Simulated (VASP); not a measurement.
Here is a VASP 6.6.1 calculation.

File INCAR:

```
SYSTEM = Ge8Mo3W
  PREC = Accurate
  ENCUT = 520
  EDIFF = 1E-6
  ISMEAR = 0
  SIGMA = 0.2
  LREAL = .FALSE.
  LASPH = .TRUE.
  NELM = 60
  ALGO = Fast
  ISIF = 2
  LWAVE = .FALSE.
  LCHARG = .TRUE.
  GGA = PE
  LVHAR = .TRUE.
  NBANDS = 96
  KPAR = 4
```

The input KPOINTS:

```
regular mesh
0
G
  6 6 4
  0 0 0
```

POSCAR

```
Ge8Mo3W
1.0
    4.7214370668     -0.0044929714      0.0004118774
   -0.0043248366      4.7210801985     -0.0007416162
    0.0008892072     -0.0013651626      8.2884134214
Ge Mo W
8 3 1
Direct
    0.0000138831     -0.0000354340      0.3383273717
   -0.0000045255      0.4999742895      0.8377769549
    0.4999710771      0.0000272046      0.8377566847
    0.5000713198      0.4999064922      0.3387071796
   -0.0000579959      0.0000749229      0.6616700732
    0.0000487282      0.5000233834      0.1622261921
    0.4999639221     -0.0000636019      0.1622203550
    0.4999797657      0.5000733504      0.6612982381
    0.0000202905      0.0000694576     -0.0000015637
    0.0000193193      0.5000280007      0.5000014462
    0.4999449904     -0.0000612501      0.4999996009
    0.5000292253      0.4999831848      0.0000174672
```

Potentials or basis: VASP PAW PBE potentials, release 64 (Ge_d, Mo_sv, W_sv).

Run with:

```console
$ cat potpaw_PBE.64/Ge_d/POTCAR potpaw_PBE.64/Mo_sv/POTCAR potpaw_PBE.64/W_sv/POTCAR > POTCAR
$ mpirun -np 4 vasp_std > vasp.out
```

What does it give for the pressure?

0.3 GPa.

Predict the band gap on the k mesh.

zero (bands 84 and 85 overlap by 0.74 eV).

Predict the largest force.

0.010 eV/Å.

Stress tensor (GPa, compression positive):
```
 0.29  0.19 -0.03
 0.19  0.31  0.05
-0.03  0.05  0.25
```

Caveat: spin-orbit coupling is left out, which moves the levels of the heavy elements.

Run time: the PBE single point behind this (12 atoms in its input) took 21 min of wall time on 4 MPI ranks of virtual AMD Turin. The host was shared with other jobs, which can slow a run.
